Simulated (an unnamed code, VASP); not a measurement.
# Si in VASP and in the unnamed code

The input INCAR:

```
  PREC = Accurate
  ENCUT = 520
  EDIFF = 1E-6
  ISMEAR = 0
  SIGMA = 0.15
  LREAL = False
  LASPH = True
  NELM = 80
  ALGO = Normal
  ISIF = 2
  LWAVE = False
  LCHARG = False
  GGA = CA
  NBANDS = 26
```

Contents of KPOINTS:

```
regular mesh
0
Gamma
  12 12 12
```

File POSCAR:

```
Si
1.0
    4.6594203132      2.6901175721      1.8589531703
   -4.6594203132      2.6901175721      1.8589531703
    0.0000000000     -5.3802351441      1.8589531703
Si
8
Direct
    0.0196380530      0.7223955813      0.5224802850
    0.9735504146      0.2795721659      0.4716047568
    0.7209430318      0.7209430318      0.7209430318
    0.2795721659      0.4716047568      0.9735504146
    0.4716047568      0.9735504146      0.2795721659
    0.7223955813      0.5224802850      0.0196380530
    0.2898157116      0.2898157116      0.2898157116
    0.5224802850      0.0196380530      0.7223955813
```

Input for the unnamed code:

```yaml
crystal:
  lattice:
    - [4.6594203132, 2.6901175721, 1.8589531703]
    - [-4.6594203132, 2.6901175721, 1.8589531703]
    - [0.0, -5.3802351441, 1.8589531703]
  atoms:
    - { symbol: Si, position: [0.019638053, 0.7223955813, 0.522480285] }
    - { symbol: Si, position: [0.9735504146, 0.2795721659, 0.4716047568] }
    - { symbol: Si, position: [0.7209430318, 0.7209430318, 0.7209430318] }
    - { symbol: Si, position: [0.2795721659, 0.4716047568, 0.9735504146] }
    - { symbol: Si, position: [0.4716047568, 0.9735504146, 0.2795721659] }
    - { symbol: Si, position: [0.7223955813, 0.522480285, 0.019638053] }
    - { symbol: Si, position: [0.2898157116, 0.2898157116, 0.2898157116] }
    - { symbol: Si, position: [0.522480285, 0.019638053, 0.7223955813] }
basis:
  ecutwfc: 420
kpoints:
  mp_grid: { grid: [12, 12, 12] }
hamiltonian:
  xc: lda
scf:
  occupations: { method: gaussian, width: 0.15 }
output:
  forces: true
  stress: true
  eigenvalues: true
  write_density: true
  write_potential: true
  elf: true
  volumetric_format: npy
```

Change from the starting cell: mode 10 (182.4 1/cm) frozen in, largest displacement +0.030 Å.

Alike in both runs: task single point; functional LDA; k mesh 12 × 12 × 12; occupations gaussian, width 0.15 eV; no spin polarisation.

|  | VASP | unnamed code |
| --- | --- | --- |
| version | VASP 6.6.1 | unnamed code |
| potentials or method | VASP PAW LDA potentials, release 64 (Si) | scalar-relativistic, plane waves, PAW |
| plane-wave cutoff (eV) | 520 | 420 |
| valence electrons in the cell | 32 | 32 |

|  | VASP | unnamed code | unnamed code less VASP |
| --- | --- | --- | --- |
| gap on the k mesh at the Fermi level (eV) | none | none | - |
| pressure (GPa) | 0.0 | 0.0 | -0.05 |
| rms of the force components (eV/Å) | 0.052 | 0.052 | -0.0005 |

LDA's correlation is that of Perdew and Zunger in VASP and of Perdew and Wang (1992) in the unnamed code. Atom by atom the forces differ by 0.004 eV/Å (rms over components). A gap of «none» marks a metal or a gap that the smearing closes.

Cost of the runs:

|  | VASP | unnamed code |
| --- | --- | --- |
| wall time | not given | 29 s |
| run on | 1 core | 2 threads |
| processor | Intel Xeon 8259CL | virtual AMD Turin (Zen 5) |
| launch command | `mpirun -np 1 vasp_std > vasp.out` | `dft run input.yaml --threads 2 --pin off --max-ram 5120MiB --backend cpu --events-out ev --progress --plain --runs-dir out` |

Each run was timed once on a shared host, so it is rough. A time includes anything else that the run computed. The unnamed code was a development build.
